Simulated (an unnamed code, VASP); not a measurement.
## One calculation of SiB6, two programs

```
Si B
1.0
    -2.79456    2.79456    2.79456
     2.79456   -2.79456    2.79456
     2.79456    2.79456   -2.79456
Si B
1 6
Direct
  0.00000 0.00000 0.00000
  0.00000 0.35988 0.35988
  0.00000 0.64012 0.64012
  0.35988 0.00000 0.35988
  0.64012 0.00000 0.64012
  0.35988 0.35988 0.00000
  0.64012 0.64012 0.00000
```

Change from the starting cell: species swapped into the RuF6 type (Im-3m, No. 229).

Alike in both runs: functional PBE; k mesh 4 × 4 × 4; occupations gaussian, width 0.2 eV; no spin polarisation.

The unnamed code relaxed the structure, and its values are those at the end. VASP's run is a single point on that final structure, the one shown.

|  | VASP | unnamed code |
| --- | --- | --- |
| version | VASP 6.6.1 | unnamed code |
| potentials or method | VASP PAW PBE potentials, release 64 (Si, B), cutoff 500 eV | scalar-relativistic, plane waves, PAW |
| valence electrons in the cell | 22 | 22 |

|  | VASP | unnamed code | unnamed code less VASP |
| --- | --- | --- | --- |
| gap on the k mesh at the Fermi level (eV) | none | none | - |
| pressure (GPa) | 0.1 | 0.2 | +0.11 |
| rms of the force components (eV/Å) | 0.016 | 0.007 | -0.0090 |

A gap of «none» marks a metal or a gap that the smearing closes. With one functional, cell and mesh, what is left measures potentials, basis and numerics.

The k mesh is coarse, so the values compare programs but aren't converged.

Time and hardware:

|  | unnamed code | VASP |
| --- | --- | --- |
| wall time | 10 s | not given |
| run on | 1 thread | 1 core |
| processor | Intel Xeon at 2.7 GHz | Intel Xeon 8259CL |
| launch command | `dft run input.yaml --threads 1 --pin off --max-ram 2560MiB --backend cpu --events-out ev --progress --plain --runs-dir out` | `mpirun -np 1 vasp_std > vasp.out` |

Each time is that of a single run on a shared host, so it is rough. The unnamed code's time covers its whole relaxation, of 7 steps. The unnamed code was a development build.
